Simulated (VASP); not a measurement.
# Mg8O9 (a cell with a defect) in VASP: relaxation of the atoms with PBE+D3(BJ)

Aim: the relaxation of the atoms of Mg8O9 (a cell with a defect) with PBE+D3(BJ).

All numbers are computed with VASP 6.6.1; they aren't measurements. Logs are shortened: lines on timing, memory, paths and dates and some standing lists are left out, and cuts for length are marked.

### Step 1. The cell of the first run

The cell holds a defect, 17 atoms: a = 6.085 Å, b = 6.085 Å, c = 6.085 Å, α = 60.00°, β = 60.00°, γ = 60.00°.

### Step 2. Relaxation of the atoms, PBE+D3(BJ), collinear spin

Contents of INCAR:

```
  ALGO = Normal
  EDIFF = 1E-6
  EDIFFG = -0.03
  ENCUT = 520
  GGA = PE
  IBRION = 2
  ISIF = 2
  ISMEAR = 0
  ISPIN = 2
  IVDW = 12
  KPAR = 4
  LASPH = True
  LCHARG = False
  LORBIT = 11
  LREAL = Auto
  LWAVE = False
  MAGMOM = 0 0 0 0 0 0 0 0 0 0 0 0 0 0 0 0 1
  NELM = 150
  NSW = 80
  PREC = Accurate
  SIGMA = 0.05
```

Contents of KPOINTS:

```
k-points
0
Gamma
  3 3 3
```

Contents of POSCAR:

```
Mg8O9
1.0
    0.0000000000      4.3030000000      4.3030000000
    4.3030000000      0.0000000000      4.3030000000
    4.3030000000      4.3030000000      0.0000000000
Mg O
8 9
Direct
    0.0000000000      0.0000000000      0.0000000000
    0.0000000000      0.0000000000      0.5000000000
    0.0000000000      0.5000000000      0.0000000000
    0.0000000000      0.5000000000      0.5000000000
    0.5000000000      0.0000000000      0.0000000000
    0.5000000000      0.0000000000      0.5000000000
    0.5000000000      0.5000000000      0.0000000000
    0.5000000000      0.5000000000      0.5000000000
    0.2500000000      0.2500000000      0.2500000000
    0.2500000000      0.2500000000      0.7500000000
    0.2500000000      0.7500000000      0.2500000000
    0.2500000000      0.7500000000      0.7500000000
    0.7500000000      0.2500000000      0.2500000000
    0.7500000000      0.2500000000      0.7500000000
    0.7500000000      0.7500000000      0.2500000000
    0.7500000000      0.7500000000      0.7500000000
    0.8669841000      0.8703081000      0.3699868000
```

Potentials or basis: VASP PAW PBE potentials, release 64 (Mg, O).

Command:

```
> cat potpaw_PBE.64/Mg/POTCAR potpaw_PBE.64/O/POTCAR > POTCAR
> mpirun -np 4 vasp_std > vasp.out
```

OUTCAR:

```text
EDIFF = 1E-6
   EDIFFG = -0.03
   ENCUT = 520
   GGA = PE
   IBRION = 2
   ISIF = 2
   ISMEAR = 0
   ISPIN = 2
   IVDW = 12
   LASPH = True
   LORBIT = 11
   LREAL = Auto
   NELM = 150
   NSW = 80
   PREC = Accurate
 IVDW          = 12

 ion  position               nearest neighbor table
   1  0.000  0.000  0.000-  17 1.84  11 2.15  12 2.15  13 2.15  14 2.15  15 2.15  10 2.15   3 3.04
                             5 3.04   2 3.04   2 3.04   4 3.04   6 3.04   3 3.04   4 3.04   7 3.04
   2  0.000  0.000  0.500-  17 1.95  11 2.15  12 2.15  13 2.15  14 2.15  16 2.15   9 2.15   4 3.04
                             6 3.04   1 3.04   1 3.04   3 3.04   5 3.04   3 3.04   4 3.04   8 3.04
   3  0.000  0.500  0.000-   9 2.15  10 2.15  12 2.15  13 2.15  15 2.15  16 2.15   1 3.04   4 3.04
                             7 3.04   2 3.04   4 3.04   8 3.04   1 3.04   2 3.04   5 3.04   5 3.04
   4  0.000  0.500  0.500-  17 1.84  10 2.15  11 2.15  14 2.15  15 2.15  16 2.15   9 2.15   3 3.04
                             8 3.04   2 3.04   1 3.04   3 3.04   7 3.04   1 3.04   2 3.04   6 3.04
   5  0.500  0.000  0.000-   9 2.15  10 2.15  11 2.15  14 2.15  15 2.15  16 2.15   1 3.04   6 3.04
                             7 3.04   2 3.04   6 3.04   8 3.04   3 3.04   7 3.04   8 3.04   1 3.04
   6  0.500  0.000  0.500-  17 1.83  10 2.15  12 2.15  13 2.15  15 2.15  16 2.15   9 2.15   5 3.04
                             8 3.04   2 3.04   1 3.04   5 3.04   7 3.04   4 3.04   7 3.04   8 3.04
   7  0.500  0.500  0.000-   9 2.15  11 2.15  12 2.15  13 2.15  14 2.15  16 2.15   3 3.04   5 3.04
                             8 3.04   4 3.04   6 3.04   8 3.04   1 3.04   5 3.04   6 3.04   1 3.04
   8  0.500  0.500  0.500-  10 2.15  11 2.15  12 2.15  13 2.15  14 2.15  15 2.15   4 3.04   6 3.04
                             7 3.04   3 3.04   5 3.04   7 3.04   2 3.04   5 3.04   6 3.04   2 3.04
   9  0.250  0.250  0.250-   2 2.15   3 2.15   4 2.15   5 2.15   6 2.15   7 2.15
  10  0.250  0.250  0.750-   1 2.15   3 2.15   4 2.15   5 2.15   6 2.15   8 2.15
  11  0.250  0.750  0.250-  17 1.90   2 2.15   4 2.15   5 2.15   7 2.15   8 2.15   1 2.15
  12  0.250  0.750  0.750-   1 2.15   2 2.15   3 2.15   6 2.15   7 2.15   8 2.15
  13  0.750  0.250  0.250-  17 1.89   2 2.15   3 2.15   6 2.15   7 2.15   8 2.15   1 2.15
  14  0.750  0.250  0.750-   1 2.15   2 2.15   4 2.15   5 2.15   7 2.15   8 2.15
  15  0.750  0.750  0.250-  17 1.78   3 2.15   4 2.15   5 2.15   6 2.15   8 2.15   1 2.15
  16  0.750  0.750  0.750-  17 1.89   3 2.15   4 2.15   5 2.15   6 2.15   7 2.15   2 2.15
  17  0.867  0.870  0.370-  15 1.78   6 1.83   1 1.84   4 1.84  13 1.89  16 1.89  11 1.90   2 1.95

  LATTYP: Found a face centered cubic cell.
 ALAT       =     8.6060000000

  Lattice vectors:

 A1 = (   0.0000000000,   4.3030000000,   4.3030000000)
 A2 = (   4.3030000000,   0.0000000000,   4.3030000000)
 A3 = (   4.3030000000,   4.3030000000,   0.0000000000)

Analysis of symmetry for initial positions (statically):
=====================================================================
 Subroutine PRICEL returns:
 Original cell was already a primitive cell.

 Routine SETGRP: Setting up the symmetry group for a
 face centered cubic supercell.

 Subroutine GETGRP returns: Found  1 space group operations
 (whereof  1 operations were pure point group operations)
 out of a pool of 48 trial point group operations.

The static configuration has the point symmetry C_1 .

Analysis of symmetry for dynamics (positions and initial velocities):
[... 184 lines left out ...]
--------------------------------------- Ionic step        1  -------------------------------------------

 number of electron      69.9999989 magnetization       1.9999887

 Free energy of the ion-electron system (eV)
  ---------------------------------------------------
  ext. energy  EPLUGINS =         0.00000000
  ---------------------------------------------------
  free energy    TOTEN  =       -91.78414065 eV

  energy without entropy =      -91.78213140  energy(sigma->0) =      -91.78313602

------------------------ aborting loop because EDIFF is reached ----------------------------------------

 Edisp (eV)   -4.65350

 E8    (eV) :    -1.8014
[... 150 lines left out ...]
  FREE ENERGIE OF THE ION-ELECTRON SYSTEM (eV)
  ---------------------------------------------------
  free  energy   TOTEN  =       -99.4846241020 eV

  energy  without entropy=      -99.4823426362  energy(sigma->0) =      -99.48348337

[... ionic steps 4 to 69 ...]

--------------------------------------- Ionic step       70  -------------------------------------------

 number of electron      69.9999995 magnetization      -0.0000000

 number of electron      69.9999995 magnetization       0.0000000
[... 111 lines left out ...]
 number of electron      69.9999995 magnetization       0.0000000

 number of electron      69.9999995 magnetization      -0.0000000

 Free energy of the ion-electron system (eV)
  ---------------------------------------------------
  ext. energy  EPLUGINS =         0.00000000
  ---------------------------------------------------
  free energy    TOTEN  =       -97.42405031 eV

  energy without entropy =      -97.42405031  energy(sigma->0) =      -97.42405031

 E-fermi :   4.2982     XC(G=0): -11.0095

 val. band max:        4.0606836100   @ k =   0.3333   0.3333   0.0000
 cond. band min:       7.4356855475   @ k =   0.0000   0.0000   0.0000
 fundamental gap:      3.3750019375
 Fermi energy:         4.2982095030

 spin component 1

 k-point     1 :       0.0000    0.0000    0.0000
  band No.  band energies     occupation
      1     -18.0567      1.00000
      2     -14.1535      1.00000
      3     -13.1669      1.00000
      4     -12.6716      1.00000
      5     -12.6705      1.00000
      6     -12.5276      1.00000
[... 661 lines left out ...]
     44      13.4191      0.00000
     45      14.0870      0.00000
 Fermi energy:         4.2982095030

 spin component 2

 k-point     1 :       0.0000    0.0000    0.0000
  band No.  band energies     occupation
      1     -18.0567      1.00000
      2     -14.1535      1.00000
      3     -13.1669      1.00000
      4     -12.6716      1.00000
      5     -12.6705      1.00000
      6     -12.5276      1.00000
[... 709 lines left out ...]
  FREE ENERGIE OF THE ION-ELECTRON SYSTEM (eV)
  ---------------------------------------------------
  free  energy   TOTEN  =      -102.0778375882 eV

  energy  without entropy=     -102.0778375882  energy(sigma->0) =     -102.07783759

 reached required accuracy - stopping structural energy minimisation

 total charge

# of ion       s       p       d       tot
------------------------------------------
    1        0.153   0.186   0.084   0.422
    2        0.141   0.161   0.068   0.370
    3        0.153   0.185   0.083   0.421
    4        0.152   0.184   0.083   0.419
    5        0.152   0.184   0.083   0.419
    6        0.153   0.185   0.083   0.421
[... 9 lines left out ...]
   16        1.544   3.538   0.000   5.082
   17        1.587   3.530   0.000   5.117
--------------------------------------------------
tot         15.168  33.247   0.636  49.051

 magnetization (x)

# of ion       s       p       d       tot
------------------------------------------
    1       -0.000  -0.000   0.000  -0.000
    2       -0.000  -0.000  -0.000  -0.000
    3       -0.000   0.000   0.000   0.000
    4       -0.000  -0.000   0.000  -0.000
    5       -0.000   0.000   0.000  -0.000
    6       -0.000   0.000  -0.000   0.000
[... 9 lines left out ...]
   16        0.000  -0.000   0.000  -0.000
   17        0.000   0.000   0.000   0.000
--------------------------------------------------
tot         -0.000   0.000  -0.000  -0.000
```

CONTCAR:

```text
Mg8O9
   1.00000000000000
     0.0000000000000000    4.3029999999999999    4.3029999999999999
     4.3029999999999999    0.0000000000000000    4.3029999999999999
     4.3029999999999999    4.3029999999999999    0.0000000000000000
  Mg              O
     8     9
Direct
     0.0177779610078261    0.0181468950672670    0.9961870665902234
     0.0043894423256458    0.0047207378795025    0.5042704381248558
     0.0165404799087566    0.4962745759316679    0.9966619391018299
     0.0166882670112633    0.4986046876467751    0.5167457038120860
     0.4970539096961605    0.0152792903973593    0.9973274852387589
     0.4968519725754839    0.0178995191812667    0.5174774931523486
[... 9 lines left out ...]
     0.7568887690240255    0.7571167851783206    0.7570611615209577
     0.8046382964072052    0.8071541155338068    0.3036270017096851

  0.00000000E+00  0.00000000E+00  0.00000000E+00
  0.00000000E+00  0.00000000E+00  0.00000000E+00
  0.00000000E+00  0.00000000E+00  0.00000000E+00
  0.00000000E+00  0.00000000E+00  0.00000000E+00
  0.00000000E+00  0.00000000E+00  0.00000000E+00
  0.00000000E+00  0.00000000E+00  0.00000000E+00
[... 9 lines left out ...]
  0.00000000E+00  0.00000000E+00  0.00000000E+00
  0.00000000E+00  0.00000000E+00  0.00000000E+00
```

Run time: 70 min. Hardware: 4 MPI ranks of Intel Xeon Platinum 8488C (Sapphire Rapids), shared host; peak memory 0.52 GiB.

What came out:

```
Free energy                                           : -102.0778 eV
Energy gained by relaxing                             : 331.8 meV/atom
Ionic steps                                           : 72
Pressure after relaxing                               : 3.5 GPa
Largest force after relaxing                          : 0.021 eV/Å
Band gap on the k mesh                                : 3.38 eV
Net moment                                            : 0.00 μB per cell
Valence electrons inside the program's atomic spheres : Mg 0.42, 0.37 (each value once); O 5.06, 5.13, 5.08, 5.12 (each value once)
Dispersion energy per atom                            : -0.274 eV
```

Forces in eV/Å, atoms in the order of the input:
```
Mg   0.008  0.010 -0.015
Mg   0.000 -0.002 -0.004
Mg   0.013  0.002  0.006
Mg   0.001  0.000  0.001
Mg   0.006  0.004  0.006
Mg  -0.014  0.006  0.002
Mg   0.001 -0.005 -0.002
Mg   0.003 -0.001  0.017
O   -0.003 -0.012  0.015
O   -0.011  0.004  0.001
O   -0.004 -0.011 -0.008
O   -0.005  0.018 -0.008
O    0.001 -0.002  0.007
O    0.011 -0.006 -0.004
O    0.001 -0.011  0.011
O    0.002  0.002 -0.007
O   -0.009  0.004 -0.018
```

The path:
```csv
step,energy change (eV),largest force (eV/Å),pressure (GPa)
1,0.0000,6.2897,10.46
3,-3.0470,0.5306,5.88
5,-3.0796,0.2096,6.16
7,-3.0882,0.1673,6.04
9,-3.0980,0.2508,5.95
11,-3.1468,0.7676,5.88
13,-2.5816,4.3444,9.54
15,-3.4886,4.5414,5.90
17,-3.4897,4.5401,5.91
19,-3.4937,4.5337,5.96
21,-3.4959,4.4949,6.19
23,-3.5019,4.5068,6.09
25,-3.5387,4.4668,6.03
27,-3.6822,4.3043,5.82
29,-4.1920,3.5464,5.21
31,-2.8148,17.7814,10.90
33,-4.6865,1.1348,5.50
35,-4.9001,1.2041,5.12
37,-5.1059,1.3614,4.57
39,-5.3328,1.7421,3.79
41,-5.5194,0.8474,3.75
43,-5.5827,0.6760,3.73
45,-5.5969,0.3653,3.60
47,-5.6167,0.3219,3.65
49,-5.6277,0.1401,3.51
51,-5.6300,0.2123,3.49
53,-5.6315,0.1475,3.52
55,-5.6332,0.0890,3.50
57,-5.6354,0.0962,3.55
59,-5.6372,0.1835,3.51
61,-5.6377,0.2011,3.51
63,-5.6381,0.0988,3.53
65,-5.6388,0.0512,3.53
67,-5.6395,0.0638,3.56
69,-5.6398,0.0448,3.56
71,-5.6400,0.0334,3.55
72,-5.6402,0.0207,3.55
```

Final structure:
```cif
data_structure
_symmetry_space_group_name_H-M 'P 1'
_symmetry_Int_Tables_number 1
_cell_length_a 6.0854
_cell_length_b 6.0854
_cell_length_c 6.0854
_cell_angle_alpha 60.000
_cell_angle_beta 60.000
_cell_angle_gamma 60.000
_cell_volume 159.35
loop_
_atom_site_label
_atom_site_type_symbol
_atom_site_fract_x
_atom_site_fract_y
_atom_site_fract_z
_atom_site_occupancy
Mg1 Mg 0.01778 0.01815 0.99619 1
Mg2 Mg 0.00439 0.00472 0.50427 1
Mg3 Mg 0.01654 0.49627 0.99666 1
Mg4 Mg 0.01669 0.49860 0.51675 1
Mg5 Mg 0.49705 0.01528 0.99733 1
Mg6 Mg 0.49685 0.01790 0.51748 1
Mg7 Mg 0.50953 0.50931 0.00978 1
Mg8 Mg 0.49603 0.49595 0.51752 1
O1 O 0.25681 0.25688 0.25737 1
O2 O 0.25670 0.25723 0.75719 1
O3 O 0.25714 0.75701 0.25709 1
O4 O 0.25674 0.75741 0.75690 1
O5 O 0.75679 0.25709 0.25714 1
O6 O 0.75703 0.25698 0.75700 1
O7 O 0.70938 0.70725 0.21065 1
O8 O 0.75689 0.75712 0.75706 1
O9 O 0.80464 0.80715 0.30363 1
```

Caveat: the k points lie up to 0.42 Å⁻¹ apart.
